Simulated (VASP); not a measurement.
# TeAsI (P1) in VASP: single point with r2SCAN

Aim: the single point of TeAsI with r2SCAN.

All numbers are computed with VASP 6.6.1; they aren't measurements. Logs are shortened: lines on timing, memory, paths and dates and some standing lists are left out, and cuts for length are marked.

## 1. The cell of the first run

The typed cell holds 6 atoms: a = 7.686 Å, b = 7.276 Å, c = 4.299 Å, α = 72.80°, β = 105.95°, γ = 86.44°.

## 2. Single point, r2SCAN

POSCAR reads:

```
TeAsI
1.0
    7.6860785300      0.0119288100      0.0172043500
    0.4337280700      6.0587779100      4.0049867400
   -1.1888913300     -1.0326804800      4.0002602700
As Te I
2 2 2
Direct
    0.7202210000      0.5048230000      0.6292520000
    0.2411790000      0.4792220000      0.3714490000
    0.1349440000      0.2502330000      0.9849240000
    0.9210840000      0.7346600000      0.1362880000
    0.6493130000      0.2227690000      0.2196810000
    0.3115900000      0.7808050000      0.7832080000
```

INCAR.step1 reads:

```
PREC = Accurate
ENCUT = 550
ISMEAR = -1
SIGMA = 0.1174
LREAL = False
LASPH = True
NELM = 120
NBANDS = 27
GGA = PE
ALGO = Normal
EDIFF = 1E-5
LWAVE = True
LCHARG = False
GGA_COMPAT = False
```

INCAR.step2 reads:

```
PREC = Accurate
ENCUT = 550
EDIFF = 1E-6
ISMEAR = -1
SIGMA = 0.1174
LREAL = False
LASPH = True
NELM = 120
ALGO = Normal
ISIF = 2
LWAVE = False
LCHARG = False
METAGGA = R2SCAN
LMIXTAU = True
NBANDS = 27
ISTART = 1
GGA_COMPAT = False
```

KPOINTS reads:

```
Automatic mesh
0
Gamma
  3 3 5
  0.5 0 0
```

Potentials or basis: VASP PAW PBE potentials, release 64 (As, Te, I).

Started as:

```
> cat potpaw_PBE.64/As/POTCAR potpaw_PBE.64/Te/POTCAR potpaw_PBE.64/I/POTCAR > POTCAR
> cp INCAR.step1 INCAR
> mpirun -np 1 vasp_std > vasp.out
> cp INCAR.step2 INCAR
> mpirun -np 1 vasp_std > vasp.out
```

OUTCAR:

```text
PREC = Accurate
   ENCUT = 550
   EDIFF = 1E-6
   ISMEAR = -1
   LREAL = False
   LASPH = True
   NELM = 120
   ISIF = 2
   METAGGA = R2SCAN
   ISTART = 1

 ion  position               nearest neighbor table
   1  0.720  0.505  0.629-   5 2.96   5 3.06   4 3.11   4 3.25   3 3.29
   2  0.241  0.479  0.371-   3 2.70   4 2.74   6 3.02   3 3.03   6 3.19
   3  0.135  0.250  0.985-   2 2.70   2 3.03   1 3.29
   4  0.921  0.735  0.136-   2 2.74   1 3.11   1 3.25   6 3.60
   5  0.649  0.223  0.220-   1 2.96   1 3.06
   6  0.312  0.781  0.783-   2 3.02   2 3.19   4 3.60

  LATTYP: Found a triclinic cell.
 ALAT       =     7.2757699654
 B/A-ratio  =     1.4990860296
 C/A-ratio  =     0.5908744558
 COS(alpha) =     0.0035645858
 COS(beta)  =     0.2956790903
 COS(gamma) =     0.7108607078

  Lattice vectors:

 A1 = (  -0.4337280700,  -6.0587779100,  -4.0049867400)
 A2 = (  -8.1198066000,  -6.0707067200,  -4.0221910900)
 A3 = (   1.1888913300,   1.0326804800,  -4.0002602700)

Analysis of symmetry for initial positions (statically):
=====================================================================
 Subroutine PRICEL returns:
 Original cell was already a primitive cell.

 Routine SETGRP: Setting up the symmetry group for a
 triclinic supercell.

 Subroutine GETGRP returns: Found  1 space group operations
 (whereof  1 operations were pure point group operations)
 out of a pool of  2 trial point group operations.

The static configuration has the point symmetry C_1 .

Analysis of symmetry for dynamics (positions and initial velocities):
=====================================================================
 Subroutine PRICEL returns:
 Original cell was already a primitive cell.

 Routine SETGRP: Setting up the symmetry group for a
 triclinic supercell.

 Subroutine GETGRP returns: Found  1 space group operations
 (whereof  1 operations were pure point group operations)
 out of a pool of  2 trial point group operations.

The dynamic configuration has the point symmetry C_1 .

 Subroutine INISYM returns: Found  1 space group operations
 (whereof  1 operations are pure point group operations),
 and found     1 'primitive' translations

----------------------------------------------------------------------------------------

                                     Primitive cell

  volume of cell :     218.1125

  direct lattice vectors                    reciprocal lattice vectors
     7.686078530  0.011928810  0.017204350     0.130082258 -0.029785183  0.030971758
     0.433728070  6.058777910  4.004986740    -0.000300235  0.141059204  0.036325671
    -1.188891330 -1.032680480  4.000260270    -0.000258869 -0.141097771  0.213481939

  length of vectors
     7.686107042  7.275769965  4.299066619     0.136995623  0.145661744  0.255896827

  position of ions in fractional coordinates (direct lattice)
     0.720221000  0.504823000  0.629252000
     0.241179000  0.479222000  0.371449000
     0.134944000  0.250233000  0.984924000
     0.921084000  0.734660000  0.136288000
     0.649313000  0.222769000  0.219681000
     0.311590000  0.780805000  0.783208000

  ion indices of the primitive-cell ions
   primitive index   ion index
                 1           1
                 2           2
                 3           3
                 4           4
                 5           5
                 6           6

----------------------------------------------------------------------------------------

 KPOINTS: Automatic mesh

Automatic generation of k-mesh.
 Grid dimensions read from file:
 generate k-points for:    3    3    5

 Generating k-lattice:

  Cartesian coordinates                     Fractional coordinates (reciprocal lattice)
     0.043360753 -0.009928394  0.010323919     0.333333333  0.000000000 -0.000000000
    -0.000100078  0.047019735  0.012108557     0.000000000  0.333333333  0.000000000
    -0.000051774 -0.028219554  0.042696388    -0.000000000 -0.000000000  0.200000000

  Length of vectors
     0.045665208  0.048553915  0.051179365

  Shift w.r.t. Gamma in fractional coordinates (k-lattice)
     0.500000000  0.000000000  0.000000000

 Subroutine IBZKPT returns following result:
 ===========================================

 Found     23 irreducible k-points:

 Following reciprocal coordinates:
            Coordinates               Weight
  0.166667  0.000000  0.000000      2.000000
  0.500000  0.000000  0.000000      1.000000
  0.166667  0.333333  0.000000      2.000000
  0.500000  0.333333  0.000000      2.000000
 -0.166667  0.333333  0.000000      2.000000
  0.166667  0.000000  0.200000      2.000000
[... 15 lines left out ...]
  0.500000 -0.333333  0.400000      2.000000
 -0.166667 -0.333333  0.400000      2.000000
   k-points           NKPTS =     23   k-points in BZ     NKDIM =     23   number of bands    NBANDS=     27
   number of dos      NEDOS =    301   number of ions     NIONS =      6
   total plane-waves  NPLWV = 120960
   dimension x,y,z NGX =    60 NGY =   56 NGZ =   36
   dimension x,y,z NGXF=   120 NGYF=  112 NGZF=   72
   ions per type =               2   2   2
   NGX,Y,Z   is equivalent  to a cutoff of  12.98, 12.80, 13.92 a.u.
   NGXF,Y,Z  is equivalent  to a cutoff of  25.96, 25.59, 27.84 a.u.
 SYSTEM =  unknown system
   PREC   = accura    normal or accurate (medium, high low for compatibility)
   ISTART =      1    job   : 0-new  1-cont  2-samecut
   ICHARG =      0    charge: 1-file 2-atom 10-const
   ISPIN  =      1    spin polarized calculation?
   LNONCOLLINEAR =      F non collinear calculations
   LSORBIT =      F    spin-orbit coupling
   LASPH  =      T    aspherical Exc in radial PAW
   ENCUT  =  550.0 eV  40.42 Ry    6.36 a.u.  14.70 13.91  8.22*2*pi/ulx,y,z
   NELM   =    120;   NELMIN=  2; NELMDL=  0     # of ELM steps
   EDIFF  = 0.1E-05   stopping-criterion for ELM
   LREAL  =      F    real-space projection
   EDIFFG = 0.1E-04   stopping-criterion for IOM
   NSW    =      0    number of steps for IOM
   IBRION =     -1    ionic relax: 0-MD 1-quasi-New 2-CG
   NFREE  =      0    steps in history (QN), initial steepest desc. (CG)
   ISIF   =      2    stress and relaxation
   ISYM   =      2    0-nonsym 1-usesym 2-fastsym
   POTIM  = 0.5000    time-step for ionic-motion
   TEBEG  =    0.0;   TEEND  =   0.0 temperature during run
   PSTRESS=    0.0 pullay stress
   NELECT =      36.0000    total number of electrons
   NUPDOWN=      -1.0000    fix difference up-down
   EMIN   =  10.00;   EMAX   =-10.00  energy-range for DOS
   EFERMI =   0.00;   METHOD = LEGACY
   ISMEAR =    -1;   SIGMA  =   0.12  broadening in eV -4-tet -1-fermi 0-gaus
   EFERMI_NEDOS =   21; number of points for ismear=-14 and -15
   IALGO  =     38    algorithm
   IMIX   =      4    mixing-type and parameters
     AMIX     =   0.40;   BMIX     =  1.00
     AMIX_MAG =   1.60;   BMIX_MAG =  1.00
  volume/ion in A,a.u.               =      36.35       245.32
  Fermi-wavevector in a.u.,A,eV,Ry     =   0.898012  1.696997 10.972088  0.806426
  Thomas-Fermi vector in A             =   2.020668
   LORBIT       =      0    0 simple, 1 ext, 2 COOP (PROOUT), +10 PAW based schemes
   METAGGA = R2SCAN    functional components
   LHFCALC =     F    Hartree Fock is set to
   AEXX    =    0.0000 exact exchange contribution
   IVDW    =     0    specifies the selected vdW correction
   LEPSILON=     F    determine dielectric tensor
   LRPA    =     F    only Hartree local field effects (RPA)
 non-spin polarized calculation
  energy-cutoff  :      550.00
  volume of cell :      218.11
 maximum number of plane-waves:      6401
 NGX is ok and might be reduce to    60
   NGX = 29   NGY = 27   NGZ = 17

 number of electron      36.0000000 magnetization

 Free energy of the ion-electron system (eV)
  ---------------------------------------------------
  ext. energy  EPLUGINS =         0.00000000
  ---------------------------------------------------
  free energy    TOTEN  =      -128.51846171 eV

  energy without entropy =     -128.48859850  energy(sigma->0) =     -128.50353010

 E-fermi :   3.2040     XC(G=0):  -8.7889

 val. band max:        2.8789609491   @ k =  -0.1667   0.3333   0.0000
 cond. band min:       3.4864615329   @ k =   0.5000   0.0000   0.0000
 fundamental gap:      0.6075005838
 Fermi energy:         3.2039552641

 k-point     1 :       0.1667    0.0000    0.0000
  band No.  band energies     occupation
      1     -10.5359      2.00000
      2      -9.8939      2.00000
      3      -8.7940      2.00000
      4      -7.9808      2.00000
      5      -6.9259      2.00000
      6      -5.8858      2.00000
[... 19 lines left out ...]
     26       9.6518      0.00000
     27       9.8652      0.00000

 k-point     2 :       0.5000    0.0000    0.0000
  band No.  band energies     occupation
      1     -10.3092      2.00000
      2     -10.1558      2.00000
      3      -8.8603      2.00000
      4      -7.9275      2.00000
      5      -6.9855      2.00000
      6      -5.7106      2.00000
[... 19 lines left out ...]
     26      10.0040      0.00000
     27      10.1500      0.00000

 k-point     3 :       0.1667    0.3333    0.0000
  band No.  band energies     occupation
      1     -10.4534      2.00000
      2      -9.8896      2.00000
      3      -8.9592      2.00000
      4      -8.0839      2.00000
      5      -6.8902      2.00000
      6      -5.6586      2.00000
[... 19 lines left out ...]
     26       9.0550      0.00000
     27       9.9556      0.00000

 k-point     4 :       0.5000    0.3333    0.0000
  band No.  band energies     occupation
      1     -10.2277      2.00000
      2     -10.1170      2.00000
      3      -9.0498      2.00000
      4      -8.0673      2.00000
      5      -6.9077      2.00000
      6      -5.4969      2.00000
[... 19 lines left out ...]
     26       9.4668      0.00000
     27       9.7712      0.00000
[... 486 lines left out ...]
      4      -8.0679      2.00000
      5      -7.5031      2.00000
      6      -6.4003      2.00000
[... 19 lines left out ...]
     26       9.1082      0.00000
     27      10.3971      0.00000

 k-point    22 :       0.5000   -0.3333    0.4000
  band No.  band energies     occupation
      1      -9.6524      2.00000
      2      -9.3939      2.00000
      3      -8.8578      2.00000
      4      -8.0148      2.00000
      5      -7.4944      2.00000
      6      -6.4388      2.00000
[... 19 lines left out ...]
     26       9.1602      0.00000
     27      10.3625      0.00000

 k-point    23 :      -0.1667   -0.3333    0.4000
  band No.  band energies     occupation
      1      -9.7111      2.00000
      2      -9.3719      2.00000
      3      -8.8190      2.00000
      4      -7.9664      2.00000
      5      -7.4539      2.00000
      6      -6.5423      2.00000
[... 19 lines left out ...]
     26       9.3482      0.00000
     27      10.2646      0.00000

------------------------ aborting loop because EDIFF is reached ----------------------------------------

  FORCE on cell =-STRESS in cart. coord.  units (eV):
  Direction    XX          YY          ZZ          XY          YZ          ZX
  --------------------------------------------------------------------------------------
  -------------------------------------------------------------------------------------
  Total       -6.5232540     -4.1328193     -3.8560220      1.5485253      0.9736624      0.0921967
  in kB      -47.9175292    -30.3582367    -28.3249807     11.3749224      7.1521817      0.6772444
  external PRESSURE =     -35.5335822 kB  Pullay stress =       0.0000000 kB

 VOLUME and BASIS-vectors are now :
 -----------------------------------------------------------------------------
  energy-cutoff  :      550.00
  volume of cell :      218.11
      direct lattice vectors                 reciprocal lattice vectors
     7.686078530  0.011928810  0.017204350     0.130082258 -0.029785183  0.030971758
     0.433728070  6.058777910  4.004986740    -0.000300235  0.141059204  0.036325671
    -1.188891330 -1.032680480  4.000260270    -0.000258869 -0.141097771  0.213481939

 POSITION                                       TOTAL-FORCE (eV/Angst)
 -----------------------------------------------------------------------------------
      5.00652      2.41739      4.55137         2.230803     -0.131600      0.720849
      1.61996      2.52279      3.40932        -0.929329      0.359695      0.023007
     -0.02524      0.50060      4.94445        -0.846241      1.011289     -0.462802
      7.23613      4.32139      3.50334        -0.759534     -1.214126     -0.805799
      4.82612      1.13059      1.78214        -0.167681      0.003879      0.114414
      1.80241      3.92564      6.26551         0.471983     -0.029137      0.410330
 -----------------------------------------------------------------------------------
    total drift:                               -0.000395     -0.000271     -0.000110

  FREE ENERGIE OF THE ION-ELECTRON SYSTEM (eV)
  ---------------------------------------------------
  free  energy   TOTEN  =      -128.5184617053 eV

  energy  without entropy=     -128.4885985011  energy(sigma->0) =     -128.50353010
```

It took 16 min on 1 thread of Intel Xeon 8259CL, shared host; peak memory 0.47 GiB.

What came out:

```yaml
Free_energy: -128.5185 eV
Pressure: -3.6 GPa
Largest_force: 2.348 eV/Å
Band_gap_on_the_k_mesh: 0.61 eV (least direct gap 0.79 eV)
```

Forces in eV/Å, atoms in the order of the input:
```
As   2.231 -0.132  0.721
As  -0.929  0.360  0.023
Te  -0.846  1.011 -0.463
Te  -0.760 -1.214 -0.806
I   -0.168  0.004  0.114
I    0.472 -0.029  0.410
```

Stress tensor (GPa, compression positive):
```
-4.79  1.14  0.07
 1.14 -3.04  0.72
 0.07  0.72 -2.83
```

Levels at points of the mesh, in eV from the valence-band top:
| k point | band 14 | band 15 | band 16 | band 17 | band 18 | band 19 | band 20 | band 21 | band 22 | band 23 |
| --- | --- | --- | --- | --- | --- | --- | --- | --- | --- | --- |
| (0.50, 0.00, 0.00) | -1.37 | -1.09 | -0.65 | -0.52 | -0.41 | 0.61 | 1.50 | 1.69 | 2.21 | 2.98 |

Caveat: the cell stands under tension; the PAW data sets were made with another functional, which shifts forces and pressure a little; spin-orbit coupling is left out, which moves the levels of the heavy elements; a shifted mesh leaves out Γ, where band edges can lie. A k mesh can miss the band edges.
